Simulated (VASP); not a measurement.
Here is a VASP 6.6.1 calculation.

The input INCAR:

```
PREC = Accurate
ENCUT = 500
EDIFF = 1E-6
ISMEAR = -1
SIGMA = 0.02
LREAL = F
LASPH = T
NELM = 120
ALGO = Normal
ISIF = 2
LWAVE = F
LCHARG = F
NBANDS = 26
GGA_COMPAT = F
```

File KPOINTS:

```
Automatic mesh
0
Gamma
  4 4 4
```

The input POSCAR:

```
TlAgS2
1.0
    4.1384416178      0.0000000000      0.0000000000
    0.0000000000      4.1384416178      0.0000000000
    0.0000000000      0.0000000000      6.0023381934
Ag S Tl
1 2 1
Direct
    0.0000000000      0.0000000000      0.0000000000
    0.0000000000      0.5000000000      0.2445828520
    0.5000000000      0.0000000000      0.7554171480
    0.5000000000      0.5000000000      0.5000000000
```

Potentials or basis: VASP PAW LDA potentials, release 64 (Ag, S, Tl_d).

Launch:

```console
$ cat potpaw_LDA.64/Ag/POTCAR potpaw_LDA.64/S/POTCAR potpaw_LDA.64/Tl_d/POTCAR > POTCAR
$ mpirun -np 1 vasp_std > vasp.out
```

Task: What does it give for the pressure?

Result: -3.4 GPa.

Task: Predict the largest force.

Result: 0.254 eV/Å.

Forces on the atoms (eV/Å):
```
Ag   0.000  0.000  0.000
S    0.000  0.000 -0.254
S    0.000  0.000  0.254
Tl   0.000  0.000  0.000
```

Caveat: the k points lie up to 0.38 Å⁻¹ apart.

The LDA single point behind this (4 atoms in its input) took 43 s on one MPI rank of Intel Xeon (Emerald Rapids). The host was shared with other jobs.
